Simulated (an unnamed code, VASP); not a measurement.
B: VASP beside the unnamed code

INCAR

```
ALGO = Normal ; EDIFF = 1E-6
EDIFFG = -0.04 ; ENCUT = 600
GGA = PS ; IBRION = 2
ISIF = 3 ; ISMEAR = 0
LASPH = True ; LCHARG = False
LREAL = False ; LWAVE = False
NELM = 60 ; NSW = 90
PREC = Accurate ; SIGMA = 0.1
```

File KPOINTS:

```
k-points
0
Gamma
  6 6 8
```

POSCAR

```
B
1.0
    3.5789488132      0.0000000000      0.0000000000
   -1.7894744066      3.0994605911      0.0000000000
    0.0000000000      0.0000000000      2.1940512290
B
3
Direct
    0.0000000000      0.0000000000      0.0000000000
    0.3333333333      0.6666666667      0.5000000000
    0.6666666667      0.3333333333      0.5000000000
```

Input for the unnamed code:

```yaml
crystal:
  lattice:
    - [3.5789488132, 0.0, 0.0]
    - [-1.7894744066, 3.0994605911, 0.0]
    - [0.0, 0.0, 2.194051229]
  atoms:
    - { symbol: B, position: [0.0, 0.0, 0.0] }
    - { symbol: B, position: [0.3333333333, 0.6666666667, 0.5] }
    - { symbol: B, position: [0.6666666667, 0.3333333333, 0.5] }
basis:
  ecutwfc: 420
kpoints:
  mp_grid: { grid: [6, 6, 8] }
hamiltonian:
  xc: pbesol
scf:
  occupations: { method: gaussian, width: 0.1 }
  lower_state_search: "off"
output:
  forces: true
  stress: true
  eigenvalues: true
relax:
  adjacent_minimum: "off"
  f_tol: 0.04
  max_steps: 70
  cell: { stress_tol: 0.4 }
```

Alike in both runs: task relaxation of cell and atoms; functional PBEsol; k mesh 6 × 6 × 8; occupations gaussian, width 0.1 eV; no spin polarisation.

```csv
,VASP,unnamed code
version,VASP 6.6.1,unnamed code
potentials or method,"VASP PAW PBE potentials, release 64 (B), cutoff 600 eV","scalar-relativistic, plane waves, PAW"
valence electrons in the cell,9,9
```

The unnamed code gave:

```
gap on the k mesh at the Fermi level, each at its own relaxed structure (eV) : none
relaxed volume (Å³/atom)                                                     : 6.13
relaxed cell length with the largest relative difference (Å)                 : 1.909
```

Q: Which values does VASP return?

A: gap on the k mesh at the Fermi level, each at its own relaxed structure (eV): none; relaxed volume (Å³/atom): 6.05; relaxed cell length with the largest relative difference (Å): 1.983.

VASP's potentials were made for PBE, not for PBEsol. A gap of «none» marks a metal or a gap that the smearing closes.

Noted on VASP's run: the volume moved by over 15 %.
